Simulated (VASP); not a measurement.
# Ca (R-3m) in VASP: further runs, part 2 of 2

VASP 6.6.1. The steps go on from the part before.

## 3. Electric field gradients, PBEsol (equal xy, yz and zx shear strains of -2 %)

Contents of INCAR:

```
  ALGO = Normal
  EDIFF = 1E-8
  ENCUT = 400
  GGA = PS
  GGA_COMPAT = F
  ISIF = 2
  ISMEAR = -1
  LASPH = T
  LCHARG = F
  LEFG = T
  LREAL = F
  LWAVE = F
  NBANDS = 11
  NELM = 120
  PREC = Accurate
  SIGMA = 0.05
```

Contents of KPOINTS:

```
k-points
0
Gamma
  11 11 11
```

Contents of POSCAR:

```
Ca
1.0
   -0.0558840000      2.7662580000      2.7662580000
    2.7662580000     -0.0558840000      2.7662580000
    2.7662580000      2.7662580000     -0.0558840000
Ca
1
Direct
    0.0000000000      0.0000000000      0.0000000000
```

Potentials or basis: VASP PAW PBE potentials, release 64 (Ca_sv).

On the command line:

```
$ cat potpaw_PBE.64/Ca_sv/POTCAR > POTCAR
$ mpirun -np 1 vasp_std > vasp.out
```

OUTCAR:

```text
EDIFF = 1E-8
   ENCUT = 400
   GGA = PS
   ISIF = 2
   ISMEAR = -1
   LASPH = T
   LREAL = F
   NELM = 120
   PREC = Accurate

 ion  position               nearest neighbor table
   1  0.000  0.000  0.000-

  LATTYP: Found a trigonal (rhomboedric) cell.
 ALAT       =     3.9124787113
 COS(alpha) =     0.4797000918

  Lattice vectors:

 A1 = (  -0.0558840000,   2.7662580000,   2.7662580000)
 A2 = (   2.7662580000,  -0.0558840000,   2.7662580000)
 A3 = (   2.7662580000,   2.7662580000,  -0.0558840000)

Analysis of symmetry for initial positions (statically):
=====================================================================
 Subroutine PRICEL returns:
 Original cell was already a primitive cell.

 Routine SETGRP: Setting up the symmetry group for a
 trigonal (rhombohedral) supercell.

 Subroutine GETGRP returns: Found 12 space group operations
 (whereof 12 operations were pure point group operations)
 out of a pool of 12 trial point group operations.

The static configuration has the point symmetry D_3d.

Analysis of symmetry for dynamics (positions and initial velocities):
=====================================================================
 Subroutine PRICEL returns:
 Original cell was already a primitive cell.

 Routine SETGRP: Setting up the symmetry group for a
 trigonal (rhombohedral) supercell.

 Subroutine GETGRP returns: Found 12 space group operations
 (whereof 12 operations were pure point group operations)
 out of a pool of 12 trial point group operations.

The dynamic configuration has the point symmetry D_3d.

 Subroutine INISYM returns: Found 12 space group operations
 (whereof 12 operations are pure point group operations),
 and found     1 'primitive' translations

----------------------------------------------------------------------------------------

                                     Primitive cell

  volume of cell :      43.6186

  direct lattice vectors                    reciprocal lattice vectors
    -0.055884000  2.766258000  2.766258000    -0.175362529  0.178978252  0.178978252
     2.766258000 -0.055884000  2.766258000     0.178978252 -0.175362529  0.178978252
     2.766258000  2.766258000 -0.055884000     0.178978252  0.178978252 -0.175362529

  length of vectors
     3.912478711  3.912478711  3.912478711     0.307926039  0.307926039  0.307926039

  position of ions in fractional coordinates (direct lattice)
     0.000000000  0.000000000  0.000000000

  ion indices of the primitive-cell ions
   primitive index   ion index
                 1           1

----------------------------------------------------------------------------------------

 KPOINTS: k-points

Automatic generation of k-mesh.
 Grid dimensions read from file:
 generate k-points for:   11   11   11

 Generating k-lattice:

  Cartesian coordinates                     Fractional coordinates (reciprocal lattice)
[... 70 lines left out ...]
   PSTRESS=    0.0 pullay stress
   NELECT =      10.0000    total number of electrons
   NUPDOWN=      -1.0000    fix difference up-down
   EMIN   =  10.00;   EMAX   =-10.00  energy-range for DOS
   EFERMI =   0.00;   METHOD = LEGACY
   ISMEAR =    -1;   SIGMA  =   0.05  broadening in eV -4-tet -1-fermi 0-gaus
   EFERMI_NEDOS =   21; number of points for ismear=-14 and -15
   IALGO  =     38    algorithm
   IMIX   =      4    mixing-type and parameters
     AMIX     =   0.40;   BMIX     =  1.00
     AMIX_MAG =   1.60;   BMIX_MAG =  1.00
  volume/ion in A,a.u.               =      43.62       294.35
  Fermi-wavevector in a.u.,A,eV,Ry     =   1.001962  1.893433 13.659256  1.003927
  Thomas-Fermi vector in A             =   2.134418
   LORBIT       =      0    0 simple, 1 ext, 2 COOP (PROOUT), +10 PAW based schemes
   GGA     = PS    functional components
   LHFCALC =     F    Hartree Fock is set to
   AEXX    =    0.0000 exact exchange contribution
   IVDW    =     0    specifies the selected vdW correction
   LEPSILON=     F    determine dielectric tensor
   LRPA    =     F    only Hartree local field effects (RPA)
 non-spin polarized calculation
  energy-cutoff  :      400.00
  volume of cell :       43.62
 maximum number of plane-waves:       815
 NGX is ok and might be reduce to    28

 number of electron      10.0000003 magnetization

 Free energy of the ion-electron system (eV)
  ---------------------------------------------------
  ext. energy  EPLUGINS =         0.00000000
  ---------------------------------------------------
  free energy    TOTEN  =        -2.12674406 eV

  energy without entropy =       -2.11571682  energy(sigma->0) =       -2.12123044

 E-fermi :   1.7572     XC(G=0):  -7.7056

 val. band max:        1.7544726131   @ k =  -0.2727   0.3636   0.2727
 cond. band min:       1.7592950042   @ k =  -0.2727   0.4545   0.0909
 fundamental gap:      0.0048223911
 Fermi energy:         1.7572231320

 k-point     1 :       0.0000    0.0000    0.0000
  band No.  band energies     occupation
      1     -40.1568      2.00000
      2     -21.1531      2.00000
      3     -21.1513      2.00000
      4     -21.1513      2.00000
      5      -2.2109      2.00000
      6       3.9775      0.00000
      7       3.9775      0.00000
      8       4.1707      0.00000
      9       5.0875      0.00000
     10       5.0875      0.00000
     11      10.7249      0.00000
[... 309 lines left out ...]
 k-point    24 :      -0.1818    0.1818    0.0000
  band No.  band energies     occupation
      1     -40.1493      2.00000
      2     -21.2148      2.00000
      3     -21.1823      2.00000
      4     -21.1609      2.00000
      5      -0.8552      2.00000
      6       3.0480      0.00000
      7       3.7442      0.00000
      8       4.5882      0.00000
      9       4.6379      0.00000
     10       5.5472      0.00000
     11       8.9187      0.00000

 [... further k-points ...]

------------------------ aborting loop because EDIFF is reached ----------------------------------------

  FORCE on cell =-STRESS in cart. coord.  units (eV):
  Direction    XX          YY          ZZ          XY          YZ          ZX
  --------------------------------------------------------------------------------------
  -------------------------------------------------------------------------------------
  Total       -0.3130932     -0.3130932     -0.3130932      0.0729350      0.0729350      0.0729350
  in kB      -11.5003985    -11.5003985    -11.5003985      2.6790141      2.6790141      2.6790141
  external PRESSURE =     -11.5003985 kB  Pullay stress =       0.0000000 kB

 VOLUME and BASIS-vectors are now :
 -----------------------------------------------------------------------------
  energy-cutoff  :      400.00
  volume of cell :       43.62
      direct lattice vectors                 reciprocal lattice vectors
    -0.055884000  2.766258000  2.766258000    -0.175362529  0.178978252  0.178978252
     2.766258000 -0.055884000  2.766258000     0.178978252 -0.175362529  0.178978252
     2.766258000  2.766258000 -0.055884000     0.178978252  0.178978252 -0.175362529

 POSITION                                       TOTAL-FORCE (eV/Angst)
 -----------------------------------------------------------------------------------
      0.00000      0.00000      0.00000         0.000000     -0.000000      0.000000
 -----------------------------------------------------------------------------------
    total drift:                               -0.000000     -0.000000     -0.000000

  FREE ENERGIE OF THE ION-ELECTRON SYSTEM (eV)
  ---------------------------------------------------
  free  energy   TOTEN  =        -2.1267440642 eV

  energy  without entropy=       -2.1157168186  energy(sigma->0) =       -2.12123044

 Electric field gradients (V/A^2)
---------------------------------------------------------------------
 ion       V_xx      V_yy      V_zz      V_xy      V_xz      V_yz
---------------------------------------------------------------------
   1       0.000    -0.000    -0.000     1.523     1.523     1.523
---------------------------------------------------------------------

 Electric field gradients after diagonalization (V/A^2)
 (convention: |V_zz| > |V_xx| > |V_yy|)
----------------------------------------------------------------------
 ion       V_xx      V_yy      V_zz     asymmetry (V_yy - V_xx)/ V_zz
----------------------------------------------------------------------
   1      -1.523    -1.523     3.047       0.000
----------------------------------------------------------------------

           NMR quadrupolar parameters

 Cq : quadrupolar parameter    Cq=e*Q*V_zz/h
 eta: asymmetry parameters     (V_yy - V_xx)/ V_zz
 Q  : nuclear electric quadrupole moment in mb (millibarn)
----------------------------------------------------------------------
 ion       Cq(MHz)       eta       Q (mb)
----------------------------------------------------------------------
   1       0.007       0.000       1.000
----------------------------------------------------------------------
```

OSZICAR:

```text
N       E                     dE             d eps       ncg     rms          rms(c)
DAV:   1     0.571812608862E+02    0.57181E+02   -0.44189E+03  3212   0.679E+02
DAV:   2    -0.809334752685E+00   -0.57991E+02   -0.57465E+02  3575   0.191E+02
DAV:   3    -0.207850704388E+01   -0.12692E+01   -0.12549E+01  4721   0.272E+01
DAV:   4    -0.213310774617E+01   -0.54601E-01   -0.54394E-01  4241   0.440E+00
DAV:   5    -0.213389394694E+01   -0.78620E-03   -0.78602E-03  4438   0.487E-01    0.231E+00
DAV:   6    -0.212926039937E+01    0.46335E-02   -0.72425E-03  3867   0.983E-01    0.139E+00
DAV:   7    -0.212687205222E+01    0.23883E-02   -0.13522E-02  3367   0.138E+00    0.879E-02
DAV:   8    -0.212673835600E+01    0.13370E-03   -0.10117E-03  3932   0.268E-01    0.177E-02
DAV:   9    -0.212674390870E+01   -0.55527E-05   -0.73084E-05  4348   0.680E-02    0.463E-03
DAV:  10    -0.212674442396E+01   -0.51526E-06   -0.48603E-06  4667   0.201E-02    0.964E-04
DAV:  11    -0.212674395138E+01    0.47258E-06   -0.21245E-07  4560   0.483E-03    0.108E-03
DAV:  12    -0.212674408095E+01   -0.12957E-06   -0.29677E-08  4297   0.171E-03    0.180E-04
DAV:  13    -0.212674406514E+01    0.15809E-07   -0.95554E-10  2080   0.301E-04    0.155E-05
DAV:  14    -0.212674406425E+01    0.89881E-09   -0.16398E-10  1957   0.133E-04
   1 F= -.21267441E+01 E0= -.21212304E+01  d E =-.110272E-01
```

It used 38 s of CPU time on 1 thread of Intel(R) Xeon(R) Processor (Emerald Rapids) (shared host).

What came out:

```yaml
Free_energy: -2.1267 eV
Pressure: -1.2 GPa
Band_gap_on_the_k_mesh: zero (bands 5 and 6 overlap by 0.36 eV)
Largest_electric_field_gradient_by_atom: Ca +3.0 V/Å²
```

Electric field gradients, principal values (V/Å²):
```
atom   least  middle  greatest (by size)
1 Ca  -1.523  -1.523               3.047
```

Caveat: the cell differs from its parent crystal (equal xy, yz and zx shear strains of -2 %); without QUAD_EFG the Cq values of the log hold for a quadrupole moment of 1 mb, not for the nuclei; the PAW data sets were made with another functional, which shifts forces and pressure a little.

The gap in the log of VASP goes by the Fermi energy; the results here count the filled bands.